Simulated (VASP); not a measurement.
# WSe2 in VASP: settings compared, part 2 of 2

VASP 6.6.1. Earlier steps stand in the parts before.

### Step 3. Single point, PBE+D3(BJ)

The input, INCAR:

```
SYSTEM = WSe2
PREC = Accurate
ENCUT = 400
EDIFF = 1E-6
ISMEAR = -1
SIGMA = 0.02
LREAL = .False.
LASPH = .True.
NELM = 120
ALGO = Normal
ISIF = 2
LWAVE = .False.
LCHARG = .False.
LDIPOL = .True.
IDIPOL = 3
DIPOL = 0.5 0.5 0.312
GGA = PE
IVDW = 12
NBANDS = 35
GGA_COMPAT = .False.
NELMDL = -8
```

The input, KPOINTS:

```
Automatic mesh
0
Gamma
  12 12 1
  0 0 0
```

The input, POSCAR:

```
WSe2
1.0
    3.2823861608      0.0000000000      0.0000000000
   -1.6411930804      2.8426298003      0.0000000000
    0.0000000000      0.0000000000     44.8155508752
W Se
2 4
Direct
    0.3333333333      0.6666666667      0.2341147300
    0.3333333333      0.6666666667      0.3906683967
    0.6666666667      0.3333333333      0.2717018303
    0.6666666667      0.3333333333      0.1965057891
    0.6666666667      0.3333333333      0.4282773376
    0.6666666667      0.3333333333      0.3530812964
```

Potentials or basis: VASP PAW PBE potentials, release 64 (W_sv, Se).

Command:

```console
> cat potpaw_PBE.64/W_sv/POTCAR potpaw_PBE.64/Se/POTCAR > POTCAR
> mpirun -np 1 vasp_std > vasp.out
```

OUTCAR:

```text
SYSTEM = WSe2
   PREC = Accurate
   ENCUT = 400
   EDIFF = 1E-6
   ISMEAR = -1
   LREAL = .False.
   LASPH = .True.
   NELM = 120
   ISIF = 2
   GGA = PE
   IVDW = 12
   NELMDL = -8
 IVDW          = 12

 ion  position               nearest neighbor table
   1  0.333  0.667  0.234-   3 2.54   3 2.54   3 2.54   4 2.54   4 2.54   4 2.54
   2  0.333  0.667  0.391-   6 2.54   6 2.54   6 2.54   5 2.54   5 2.54   5 2.54
   3  0.667  0.333  0.272-   1 2.54   1 2.54   1 2.54
   4  0.667  0.333  0.197-   1 2.54   1 2.54   1 2.54
   5  0.667  0.333  0.428-   2 2.54   2 2.54   2 2.54
   6  0.667  0.333  0.353-   2 2.54   2 2.54   2 2.54

  LATTYP: Found a hexagonal cell.
 ALAT       =     3.2823861608
 C/A-ratio  =    13.6533450605

  Lattice vectors:

 A1 = (   3.2823861608,   0.0000000000,   0.0000000000)
 A2 = (  -1.6411930804,   2.8426298003,   0.0000000000)
 A3 = (   0.0000000000,   0.0000000000,  44.8155508752)

Analysis of symmetry for initial positions (statically):
=====================================================================
 Subroutine PRICEL returns:
 Original cell was already a primitive cell.

 Routine SETGRP: Setting up the symmetry group for a
 hexagonal supercell.

 Subroutine GETGRP returns: Found 12 space group operations
 (whereof  6 operations were pure point group operations)
 out of a pool of 24 trial point group operations.

The static configuration has the point symmetry C_3v.
 The point group associated with its full space group is D_3h.

Analysis of symmetry for dynamics (positions and initial velocities):
=====================================================================
 Subroutine PRICEL returns:
 Original cell was already a primitive cell.

 Routine SETGRP: Setting up the symmetry group for a
 hexagonal supercell.

 Subroutine GETGRP returns: Found 12 space group operations
 (whereof  6 operations were pure point group operations)
 out of a pool of 24 trial point group operations.

The dynamic configuration has the point symmetry C_3v.
[... 129 lines left out ...]
   AEXX    =    0.0000 exact exchange contribution
   IVDW    =    12    specifies the selected vdW correction
   LEPSILON=     F    determine dielectric tensor
   LRPA    =     F    only Hartree local field effects (RPA)
 non-spin polarized calculation
  energy-cutoff  :      400.00
  volume of cell :      418.16
 maximum number of plane-waves:      7695
 NGX is ok and might be reduce to    24
   NGX = 11   NGY = 11   NGZ =147

 number of electron      51.9999995 magnetization

 dipolmoment           0.000000      0.000000     -0.000005 electrons x Angstroem

 Free energy of the ion-electron system (eV)
  ---------------------------------------------------
  ext. energy  EPLUGINS =         0.00000000
  ---------------------------------------------------
  free energy    TOTEN  =       -43.17029343 eV

  energy without entropy =      -43.17029343  energy(sigma->0) =      -43.17029343

 E-fermi :  -1.4087     XC(G=0):  -3.4199

 val. band max:       -1.8248640674   @ k =   0.3333   0.3333   0.0000
 cond. band min:      -0.3724925478   @ k =   0.1667   0.1667   0.0000
 fundamental gap:      1.4523715196
 Fermi energy:        -1.4087179714

 k-point     1 :       0.0000    0.0000    0.0000
  band No.  band energies     occupation
      1     -75.8855      2.00000
      2     -75.8854      2.00000
      3     -40.1335      2.00000
      4     -40.1335      2.00000
      5     -39.9952      2.00000
      6     -39.9952      2.00000
[... 711 lines left out ...]
     34       3.3633      0.00000
     35       3.4836      0.00000

------------------------ aborting loop because EDIFF is reached ----------------------------------------

 vacuum level on the upper side and lower side of the slab       (xc-potential included)        -0.137        -0.138

 Edisp (eV)   -2.29469

 E8    (eV) :    -1.0565

  FORCE on cell =-STRESS in cart. coord.  units (eV):
  Direction    XX          YY          ZZ          XY          YZ          ZX
  --------------------------------------------------------------------------------------
  -------------------------------------------------------------------------------------
  Total       0.18001     0.18001     0.28385     0.00000     0.00000     0.00000
  in kB       0.68969     0.68969     1.08757     0.00000     0.00000     0.00000
  external pressure =        0.82 kB  Pullay stress =        0.00 kB

 VOLUME and BASIS-vectors are now :
 -----------------------------------------------------------------------------
  energy-cutoff  :      400.00
  volume of cell :      418.16
      direct lattice vectors                 reciprocal lattice vectors
     3.282386161  0.000000000  0.000000000     0.304656415  0.175893463  0.000000000
    -1.641193080  2.842629800  0.000000000     0.000000000  0.351786926  0.000000000
     0.000000000  0.000000000 44.815550875     0.000000000  0.000000000  0.022313683

 POSITION                                       TOTAL-FORCE (eV/Angst)
 -----------------------------------------------------------------------------------
     -0.00000      1.89509     10.49198        -0.000000     -0.000000     -0.000715
     -0.00000      1.89509     17.50802         0.000000     -0.000000      0.000715
      1.64119      0.94754     12.17647        -0.000000      0.000000      0.047994
      1.64119      0.94754      8.80652         0.000000      0.000000     -0.048758
      1.64119      0.94754     19.19348        -0.000000      0.000000      0.048758
      1.64119      0.94754     15.82353        -0.000000      0.000000     -0.047994
 -----------------------------------------------------------------------------------
    total drift:                                0.000001     -0.000000      0.000015

  FREE ENERGIE OF THE ION-ELECTRON SYSTEM (eV)
  ---------------------------------------------------
  free  energy   TOTEN  =       -45.4649841109 eV

  energy  without entropy=      -45.4649841108  energy(sigma->0) =      -45.46498411

 vacuum level on the upper side and lower side of the slab         3.105         3.105
```

stdout:

```text
POSCAR found type information on POSCAR W Se
 POSCAR found :  2 types and       6 ions
 scaLAPACK will be used
 LDA part: xc-table for (Slater+PW92), standard interpolation
 POSCAR, INCAR and KPOINTS ok, starting setup
 FFT: planning ... GRIDC
 FFT: planning ... GRID_SOFT
 FFT: planning ... GRID
 WAVECAR not read
 entering main loop
```

Run time: 13 min. Hardware: 1 thread of Intel Xeon 8259CL, shared host; peak memory 0.49 GiB.

What came out:

| Item | Value |
| --- | --- |
| Free energy | -45.4650 eV |
| Largest force | 0.049 eV/Å |
| Band gap on the k mesh | 1.45 eV (least direct gap 1.65 eV) |
| Dispersion energy per atom | -0.382 eV |

Forces in eV/Å, atoms in the order of the input:
```
W    0.000  0.000 -0.001
W    0.000  0.000  0.001
Se   0.000  0.000  0.048
Se   0.000  0.000 -0.049
Se   0.000  0.000  0.049
Se   0.000  0.000 -0.048
```

Levels at points of the mesh, in eV from the valence-band top:
| k point | band 23 | band 24 | band 25 | band 26 | band 27 | band 28 | band 29 | band 30 |
| --- | --- | --- | --- | --- | --- | --- | --- | --- |
| (0.00, 0.00, 0.00) | -1.18 | -1.18 | -0.62 | -0.14 | 2.94 | 2.94 | 2.99 | 2.99 |
| (0.50, 0.00, 0.00) | -1.13 | -0.93 | -0.92 | -0.87 | 2.46 | 2.47 | 2.68 | 2.85 |

Caveat: spin-orbit coupling is left out, which moves the levels of the heavy elements.

### Step 4. Single point, PBE

This run uses another cell than the first one.

The input, INCAR:

```
SYSTEM = WSe2
PREC     = Accurate       ! precision mode
ENCUT    = 400            ! plane-wave cutoff, eV
EDIFF    = 1E-6           ! SCF threshold, eV
ISMEAR   = -1             ! smearing method
SIGMA    = 0.02           ! smearing width, eV
LREAL    = .FALSE.        ! projectors in reciprocal space
LASPH    = .TRUE.         ! aspherical terms in the spheres
NELM     = 120            ! most SCF steps
ALGO     = Normal         ! electronic algorithm
ISIF     = 2              ! what is computed and relaxed
LWAVE    = .FALSE.        ! write WAVECAR
LCHARG   = .TRUE.         ! write CHGCAR
LDIPOL   = .TRUE.       
IDIPOL   = 3            
DIPOL    = 0.5 0.5 0.312
GGA      = PE             ! functional
LELF     = .TRUE.         ! ELF
LVHAR    = .TRUE.       
LVACPOTAV= .TRUE.       
NBANDS   = 35             ! bands
GGA_COMPAT= .FALSE.      
NELMDL   = -8
```

The input, KPOINTS:

```
regular mesh
0
G
  12 12 1
  0 0 0
```

The input, POSCAR:

```
WSe2
1.0
    3.2979462255      0.0000000000      0.0000000000
   -1.6489731127      2.8561052116      0.0000000000
    0.0000000000      0.0000000000     44.8155508752
W Se
2 4
Direct
    0.3333333333      0.6666666667      0.2321145718
    0.3333333333      0.6666666667      0.3926685549
    0.6666666667      0.3333333333      0.2692868810
    0.6666666667      0.3333333333      0.1949615585
    0.6666666667      0.3333333333      0.4298215682
    0.6666666667      0.3333333333      0.3554962457
```

Command:

```console
> cat potpaw_PBE.64/W_sv/POTCAR potpaw_PBE.64/Se/POTCAR > POTCAR
> mpirun -np 1 vasp_std > vasp.out
```

Run time: 11 min. Hardware: 1 thread of Intel Xeon 8259CL, shared host; peak memory 0.52 GiB.

It converged, with:

* Free energy: -43.1971 eV
* Largest force: 0.426 eV/Å
* Band gap on the k mesh: 1.56 eV (least direct gap 1.57 eV)
* Ionisation potential of the upper face: 5.09 eV

Forces in eV/Å, atoms in the order of the input:
```
W    0.000  0.000 -0.009
W    0.000  0.000  0.009
Se   0.000  0.000  0.345
Se   0.000  0.000 -0.426
Se   0.000  0.000  0.426
Se   0.000  0.000 -0.345
```

Levels at points of the mesh, in eV from the valence-band top:
```csv
k point,band 24,band 25,band 26,band 27,band 28,band 29
"(0.00, 0.00, 0.00)",-1.26,-0.48,-0.10,2.94,2.94,2.97
"(0.50, 0.00, 0.00)",-0.97,-0.94,-0.93,2.40,2.41,2.71
```

Caveat: spin-orbit coupling is left out, which moves the levels of the heavy elements.

### Step 5. Summary

| level | cell | gap on the mesh (eV) | largest force (eV/Å) |
| --- | --- | --- | --- |
| PBE+D4 | a = 3.279, b = 3.279, c = 44.816 Å, angles 90.0, 90.0, 120.0°, 6 atoms, atomic positions A | 1.45 | 0.04 |
| PBE+D3(BJ) | a = 3.282, b = 3.282, c = 44.816 Å, angles 90.0, 90.0, 120.0°, 6 atoms, atomic positions B | 1.45 | 0.05 |
| PBE | a = 3.298, b = 3.298, c = 44.816 Å, angles 90.0, 90.0, 120.0°, 6 atoms, atomic positions C | 1.56 | 0.43 |

Alike in all rows: task single point; potentials or basis VASP PAW PBE potentials, release 64 (W_sv, Se); no spin polarisation; k mesh 12 × 12 × 1; cutoff (eV) 400; smearing fermi-dirac 0.02 eV.

Caveats: spin-orbit coupling is left out, which moves the levels of the heavy elements.

Absolute energies hang on the potentials; compare differences alone.
